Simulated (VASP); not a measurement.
The system is MoS2, a slab with vacuum.

```
CELL_PARAMETERS angstrom
3.18388 0.00000 0.00000
-1.59194 2.75732 0.00000
0.00000 0.00000 30.57252
ATOMIC_POSITIONS crystal
Mo 0.33333 0.66667 0.29438
S 0.66667 0.33333 0.34516
S 0.66667 0.33333 0.24360
```

Base run:

- Program: VASP 6.6.1
- Functional: PBE
- Potentials or basis: VASP PAW PBE potentials, release 64 (Mo_sv, S)
- Cutoff: 520 eV
- k mesh: 12 × 12 × 1
- Occupations: gaussian, width 0.01 eV
- Spin: no spin polarisation

Its results: band gap on the k mesh 1.61 eV (least direct gap 1.66 eV).

Q: The run is repeated on the same cell with these changes: functional from PBE to r2SCAN. What comes out?

A: Band gap on the k mesh 1.69 eV (least direct gap 1.77 eV).

A k mesh can miss the band edges.

Of two timed runs behind this (inputs of 3 atoms), the shorter took 91 s of wall time and the longer 5.5 min, on one MPI rank of Intel Xeon Platinum 8488C (Sapphire Rapids). The hosts were shared, so the times are rough.
